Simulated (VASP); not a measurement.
# GeMo17S36 (a cell with a defect) in VASP: single point with PBE

Aim: the single point of GeMo17S36 (a cell with a defect) with PBE.

All numbers are computed with VASP 6.6.1; they aren't measurements. Logs are shortened: lines on timing, memory, paths and dates and some standing lists are left out, and cuts for length are marked.

**1. The cell of the first run**

The cell holds a defect, 54 atoms: a = 9.507 Å, b = 9.507 Å, c = 12.324 Å, α = 90.00°, β = 90.00°, γ = 120.00°.

**2. Single point, PBE**

File INCAR:

```
SYSTEM = GeMo17S36
PREC = Accurate ; ENCUT = 520
EDIFF = 1E-7 ; ISMEAR = -1
SIGMA = 0.01 ; LREAL = Auto
LASPH = .True. ; NELM = 100
ALGO = Normal ; ISIF = 2
LWAVE = .False. ; LCHARG = .False.
GGA = PE ; NBANDS = 267
LUSENCCL = .False.
```

File KPOINTS:

```
regular mesh
0
Gamma
  3 3 2
  0 0 0
```

File POSCAR:

```
GeMo17S36
1.0
    9.5070000000      0.0000000000      0.0000000000
   -4.7535000000      8.2333035138      0.0000000000
    0.0000000000      0.0000000000     12.3240000000
Ge Mo S
1 17 36
Direct
    0.1111111111      0.2222222222      0.2500000000
    0.1126206606      0.5643756970      0.2500000000
    0.1126206606      0.8815782970      0.2500000000
    0.4517550364      0.2207126727      0.2500000000
    0.4517550364      0.5643756970      0.2500000000
    0.4444444444      0.8888888889      0.2500000000
    0.7689576363      0.2207126727      0.2500000000
    0.7777777778      0.5555555556      0.2500000000
    0.7689576363      0.8815782970      0.2500000000
    0.2222180501      0.1111152833      0.7500000000
    0.2222180501      0.4444361002      0.7500000000
    0.2221210550      0.7777271941      0.7500000000
    0.5556061392      0.1112122784      0.7500000000
    0.5555244750      0.4444289041      0.7500000000
    0.5556061392      0.7777271941      0.7500000000
    0.8888972332      0.1111152833      0.7500000000
    0.8889044292      0.4444289041      0.7500000000
    0.8889044292      0.7778088584      0.7500000000
    0.1111111111      0.2222222222      0.6232677820
    0.1110764048      0.5554791750      0.6232518407
    0.1110764048      0.8889305632      0.6232518407
    0.4444027701      0.2222569285      0.6232518407
    0.4444027701      0.5554791750      0.6232518407
    0.4444444444      0.8888888889      0.6234104316
    0.7778541584      0.2222569285      0.6232518407
    0.7777777778      0.5555555556      0.6232721706
    0.7778541584      0.8889305632      0.6232518407
    0.2256718378      0.1076614956      0.1256278402
    0.2256718378      0.4513436755      0.1256278402
    0.2247042504      0.7790187918      0.1205609667
    0.5543145415      0.1086290830      0.1205609667
    0.5545604459      0.4439468896      0.1238100924
    0.5543145415      0.7790187918      0.1205609667
    0.8819896578      0.1076614956      0.1256278402
    0.8893864437      0.4439468896      0.1238100924
    0.8893864437      0.7787728874      0.1238100924
    0.1111111111      0.2222222222      0.8767322180
    0.1110764048      0.5554791750      0.8767481593
    0.1110764048      0.8889305632      0.8767481593
    0.4444027701      0.2222569285      0.8767481593
    0.4444027701      0.5554791750      0.8767481593
    0.4444444444      0.8888888889      0.8765895684
    0.7778541584      0.2222569285      0.8767481593
    0.7777777778      0.5555555556      0.8767278294
    0.7778541584      0.8889305632      0.8767481593
    0.2256718378      0.1076614956      0.3743721598
    0.2256718378      0.4513436755      0.3743721598
    0.2247042504      0.7790187918      0.3794390333
    0.5543145415      0.1086290830      0.3794390333
    0.5545604459      0.4439468896      0.3761899076
    0.5543145415      0.7790187918      0.3794390333
    0.8819896578      0.1076614956      0.3743721598
    0.8893864437      0.4439468896      0.3761899076
    0.8893864437      0.7787728874      0.3761899076
```

Potentials or basis: VASP PAW PBE potentials, release 64 (Ge_d, Mo_sv, S).

Run with:

```console
> cat potpaw_PBE.64/Ge_d/POTCAR potpaw_PBE.64/Mo_sv/POTCAR potpaw_PBE.64/S/POTCAR > POTCAR
> mpirun -np 1 vasp_std > vasp.out
```

OUTCAR:

```text
SYSTEM = GeMo17S36
   PREC = Accurate
   ENCUT = 520
   EDIFF = 1E-7
   ISMEAR = -1
   LREAL = Auto
   LASPH = .True.
   NELM = 100
   ISIF = 2
   GGA = PE

 ion  position               nearest neighbor table
   1  0.111  0.222  0.250-  28 2.43  46 2.43  34 2.43  52 2.43  47 2.43  29 2.43
   2  0.113  0.564  0.250-  30 2.38  48 2.38  35 2.41  53 2.41  29 2.41  47 2.41   3 3.02   6 3.12
                             8 3.14   5 3.22   7 3.27
   3  0.113  0.882  0.250-  30 2.38  48 2.38  36 2.41  54 2.41  28 2.41  46 2.41   2 3.02   6 3.12
                             8 3.14   4 3.22   9 3.27
   4  0.452  0.221  0.250-  31 2.38  49 2.38  32 2.41  50 2.41  28 2.41  46 2.41   7 3.02   6 3.12
                             8 3.14   3 3.22   5 3.27
   5  0.452  0.564  0.250-  33 2.38  51 2.38  50 2.41  32 2.41  29 2.41  47 2.41   9 3.02   6 3.12
                             8 3.14   2 3.22   4 3.27
   6  0.444  0.889  0.250-  30 2.41  48 2.41  31 2.41  49 2.41  33 2.41  51 2.41   4 3.12   3 3.12
                             9 3.12   2 3.12   7 3.12   5 3.12
   7  0.769  0.221  0.250-  31 2.38  49 2.38  35 2.41  53 2.41  52 2.41  34 2.41   4 3.02   6 3.12
                             8 3.14   9 3.22   2 3.27
   8  0.778  0.556  0.250-  36 2.41  54 2.41  50 2.41  32 2.41  53 2.41  35 2.41   5 3.14   2 3.14
                             3 3.14   9 3.14   4 3.14   7 3.14
   9  0.769  0.882  0.250-  33 2.38  51 2.38  36 2.41  54 2.41  52 2.41  34 2.41   5 3.02   6 3.12
                             8 3.14   7 3.22   3 3.27
  10  0.222  0.111  0.750-  22 2.41  40 2.41  39 2.41  21 2.41  19 2.41  37 2.41  14 3.17  18 3.17
[... 51 lines left out ...]
  53  0.889  0.444  0.376-   8 2.41   2 2.41   7 2.41
  54  0.889  0.779  0.376-   8 2.41   3 2.41   9 2.41

  LATTYP: Found a hexagonal cell.
 ALAT       =     9.5070000000
 C/A-ratio  =     1.2963079836

  Lattice vectors:

 A1 = (   9.5070000000,   0.0000000000,   0.0000000000)
 A2 = (  -4.7535000000,   8.2333035138,   0.0000000000)
 A3 = (   0.0000000000,   0.0000000000,  12.3240000000)

Analysis of symmetry for initial positions (statically):
=====================================================================
 Subroutine PRICEL returns:
 Original cell was already a primitive cell.

 Routine SETGRP: Setting up the symmetry group for a
 hexagonal supercell.

 Subroutine GETGRP returns: Found 12 space group operations
 (whereof  2 operations were pure point group operations)
 out of a pool of 24 trial point group operations.

The static configuration has the point symmetry C_1h.
 The point group associated with its full space group is D_3h.

Analysis of symmetry for dynamics (positions and initial velocities):
=====================================================================
 Subroutine PRICEL returns:
 Original cell was already a primitive cell.

[... 205 lines left out ...]
   NUPDOWN=      -1.0000    fix difference up-down
   EMIN   =  10.00;   EMAX   =-10.00  energy-range for DOS
   EFERMI =   0.00;   METHOD = LEGACY
   ISMEAR =    -1;   SIGMA  =   0.01  broadening in eV -4-tet -1-fermi 0-gaus
   EFERMI_NEDOS =   21; number of points for ismear=-14 and -15
   IALGO  =     38    algorithm
   IMIX   =      4    mixing-type and parameters
     AMIX     =   0.40;   BMIX     =  1.00
     AMIX_MAG =   1.60;   BMIX_MAG =  1.00
  volume/ion in A,a.u.               =      17.86       120.55
  Fermi-wavevector in a.u.,A,eV,Ry     =   1.286373  2.430893 22.514325  1.654756
  Thomas-Fermi vector in A             =   2.418452
   LORBIT       =      0    0 simple, 1 ext, 2 COOP (PROOUT), +10 PAW based schemes
   GGA     = PE    functional components
   LHFCALC =     F    Hartree Fock is set to
   AEXX    =    0.0000 exact exchange contribution
   IVDW    =     0    specifies the selected vdW correction
   LEPSILON=     F    determine dielectric tensor
   LRPA    =     F    only Hartree local field effects (RPA)
 non-spin polarized calculation
  energy-cutoff  :      520.00
  volume of cell :      964.65
 maximum number of plane-waves:     26110
 NGX is ok and might be reduce to    72

 number of electron     467.9999989 magnetization

 Free energy of the ion-electron system (eV)
  ---------------------------------------------------
  ext. energy  EPLUGINS =         0.00000000
  ---------------------------------------------------
  free energy    TOTEN  =      -380.92009831 eV

  energy without entropy =     -380.91555686  energy(sigma->0) =     -380.91782758

 E-fermi :   7.1775     XC(G=0): -10.7945

 val. band max:        7.1658790552   @ k =   0.3333   0.3333   0.5000
 cond. band min:       7.1950446897   @ k =   0.0000   0.0000   0.0000
 fundamental gap:      0.0291656346
 Fermi energy:         7.1774622931

 k-point     1 :       0.0000    0.0000    0.0000
  band No.  band energies     occupation
      1     -54.1132      2.00000
      2     -54.0995      2.00000
      3     -54.0837      2.00000
      4     -54.0837      2.00000
      5     -54.0837      2.00000
      6     -54.0833      2.00000
[... 1483 lines left out ...]
    245       8.9262      0.00000
    246       9.0087      0.00000
 [bands above 246 left out]

------------------------ aborting loop because EDIFF is reached ----------------------------------------

  FORCE on cell =-STRESS in cart. coord.  units (eV):
  Direction    XX          YY          ZZ          XY          YZ          ZX
  --------------------------------------------------------------------------------------
  -------------------------------------------------------------------------------------
  Total       21.5582993     21.5582993     14.9994600      0.0000000      0.0000000      0.0000000
  in kB       35.8059970     35.8059970     24.9124763      0.0000000      0.0000000      0.0000000
  external PRESSURE =      32.1748234 kB  Pullay stress =       0.0000000 kB

 VOLUME and BASIS-vectors are now :
 -----------------------------------------------------------------------------
  energy-cutoff  :      520.00
  volume of cell :      964.65
      direct lattice vectors                 reciprocal lattice vectors
     9.507000000  0.000000000  0.000000000     0.105185653  0.060728965 -0.000000000
    -4.753500000  8.233303514  0.000000000     0.000000000  0.121457930  0.000000000
     0.000000000  0.000000000 12.324000000     0.000000000 -0.000000000  0.081142486

 POSITION                                       TOTAL-FORCE (eV/Angst)
 -----------------------------------------------------------------------------------
      0.00000      1.82962      3.08100         0.000000      0.000000     -0.000000
     -1.61208      4.64668      3.08100        -0.006106     -0.010757     -0.000000
     -3.11990      7.25830      3.08100        -0.012369      0.000091     -0.000000
      3.24568      1.81719      3.08100        -0.006263      0.010667     -0.000000
      1.61208      4.64668      3.08100         0.006106     -0.010757     -0.000000
     -0.00000      7.31849      3.08100         0.000000      0.000000     -0.000000
[... 46 lines left out ...]
      6.34510      3.65515      4.63616        -0.008359      0.004826     -0.007574
      4.75350      6.41187      4.63616         0.000000     -0.009652     -0.007574
 -----------------------------------------------------------------------------------
    total drift:                               -0.000000     -0.000011      0.000000

  FREE ENERGIE OF THE ION-ELECTRON SYSTEM (eV)
  ---------------------------------------------------
  free  energy   TOTEN  =      -380.9200983078 eV

  energy  without entropy=     -380.9155568620  energy(sigma->0) =     -380.91782758
```

It took 6.9 min on 1 × NVIDIA H100 80GB with 1 thread of AMD EPYC 7R13 (Zen 3), shared host; peak memory 2.4 GiB.

What came out:

```yaml
Free_energy: -380.9201 eV
Pressure: 3.2 GPa
Largest_force: 0.015 eV/Å
Band_gap_on_the_k_mesh: zero (bands 234 and 235 overlap by 0.20 eV)
```

Forces on the atoms (eV/Å):
```
Ge   0.000  0.000  0.000
Mo  -0.006 -0.011  0.000
Mo  -0.012  0.000  0.000
Mo  -0.006  0.011  0.000
Mo   0.006 -0.011  0.000
Mo   0.000  0.000  0.000
Mo   0.006  0.011  0.000
Mo   0.000  0.000  0.000
Mo   0.012  0.000  0.000
Mo   0.000  0.000  0.000
Mo   0.000  0.000  0.000
Mo  -0.002 -0.001  0.000
Mo   0.000  0.003  0.000
Mo   0.001  0.000  0.000
Mo   0.002 -0.001  0.000
Mo   0.000  0.000  0.000
Mo  -0.001  0.000  0.000
Mo   0.000 -0.001  0.000
S    0.000  0.000  0.010
S    0.000  0.000  0.012
S    0.000  0.000  0.012
S    0.000  0.000  0.012
S    0.000  0.000  0.012
S    0.000  0.000  0.011
S    0.000  0.000  0.012
S    0.000  0.000  0.012
S    0.000  0.000  0.012
S    0.004 -0.003  0.010
S    0.000  0.005  0.010
S    0.008  0.005  0.012
S    0.000 -0.009  0.012
S    0.008  0.005  0.008
S   -0.008  0.005  0.012
S   -0.004 -0.003  0.010
S   -0.008  0.005  0.008
S    0.000 -0.010  0.008
S    0.000  0.000 -0.010
S    0.000  0.000 -0.012
S    0.000  0.000 -0.012
S    0.000  0.000 -0.012
S    0.000  0.000 -0.012
S    0.000  0.000 -0.011
S    0.000  0.000 -0.012
S    0.000  0.000 -0.012
S    0.000  0.000 -0.012
S    0.004 -0.003 -0.010
S    0.000  0.005 -0.010
S    0.008  0.005 -0.012
S    0.000 -0.009 -0.012
S    0.008  0.005 -0.008
S   -0.008  0.005 -0.012
S   -0.004 -0.003 -0.010
S   -0.008  0.005 -0.008
S    0.000 -0.010 -0.008
```

The gap in the log of VASP goes by the Fermi energy; the results here count the filled bands.